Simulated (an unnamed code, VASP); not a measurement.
## Cs2Cl in VASP and in the unnamed code

The input INCAR:

```
SYSTEM = Cs2Cl
PREC     = Accurate       ! precision mode
ENCUT    = 600            ! plane-wave cutoff, eV
EDIFF    = 1E-6           ! SCF threshold, eV
ISMEAR   = 0              ! smearing method
SIGMA    = 0.1            ! smearing width, eV
LREAL    = .False.        ! projectors in reciprocal space
LASPH    = .True.         ! aspherical terms in the spheres
NELM     = 100            ! most SCF steps
ALGO     = Normal         ! electronic algorithm
ISIF     = 3              ! what is computed and relaxed
LWAVE    = .False.        ! write WAVECAR
LCHARG   = .False.        ! write CHGCAR
GGA      = PE             ! functional
IBRION   = 2              ! ionic algorithm
NSW      = 100            ! ionic steps
EDIFFG   = -0.01          ! ionic threshold
```

The input KPOINTS:

```
Automatic mesh
0
Gamma
  12 12 12
  0 0 0
```

File POSCAR:

```
Cs2Cl
1.0
    2.8835000000      1.6647895000      4.7442624000
   -2.8835000000      1.6647895000      4.7442624000
    0.0000000000     -3.3295790000      4.7442624000
Cs Cl
2 1
Direct
    0.2487566200      0.2487566200      0.2487566200
    0.7512433800      0.7512433800      0.7512433800
    0.0000000000      0.0000000000      0.0000000000
```

Input for the unnamed code:

```yaml
crystal:
  lattice:
    - [2.8835, 1.6647895, 4.7442624]
    - [-2.8835, 1.6647895, 4.7442624]
    - [0.0, -3.329579, 4.7442624]
  atoms:
    - { symbol: Cs, position: [0.24875662, 0.24875662, 0.24875662] }
    - { symbol: Cs, position: [0.75124338, 0.75124338, 0.75124338] }
    - { symbol: Cl, position: [0.0, 0.0, 0.0] }
basis:
  ecutwfc: 420
kpoints:
  mp_grid: { grid: [12, 12, 12] }
hamiltonian:
  xc: pbe
scf:
  occupations: { method: gaussian, width: 0.1 }
output:
  forces: true
  stress: true
  eigenvalues: true
relax:
  adjacent_minimum: "off"
  f_tol: 0.01
  max_steps: 80
  cell: { stress_tol: 0.05 }
```

Alike in both runs: task relaxation of cell and atoms; functional PBE; k mesh 12 × 12 × 12; occupations gaussian, width 0.1 eV; no spin polarisation.

|  | VASP | unnamed code |
| --- | --- | --- |
| version | VASP 6.6.1 | unnamed code |
| potentials or method | VASP PAW PBE potentials, release 64 (Cs_sv, Cl), cutoff 600 eV | scalar-relativistic, plane waves, PAW |
| valence electrons in the cell | 25 | 25 |

The unnamed code gave:

- gap on the k mesh at the Fermi level, each at its own relaxed structure (eV): none
- relaxed volume (Å³/atom): 56.65
- relaxed cell length with the largest relative difference (Å): 6.224

Task: Which values does VASP return?

Result: gap on the k mesh at the Fermi level, each at its own relaxed structure (eV): none; relaxed volume (Å³/atom): 56.61; relaxed cell length with the largest relative difference (Å): 6.226.

A gap of «none» marks a metal or a gap that the smearing closes.

Neither program's run includes spin-orbit coupling. Noted on VASP's run: the volume moved by over 15 %.

Run times:

- unnamed code: 194 s of wall time on 1 thread of an Arm Neoverse V1, started by `dft run input.yaml --threads 1 --pin off --max-ram 2048MiB --backend cpu --events-out ev --progress --plain --runs-dir out`.

Each run was timed once on a host shared with other jobs, which can slow it. The unnamed code's time covers its whole relaxation, of 6 steps. The unnamed code was a development build. These times show the scale of the cost.
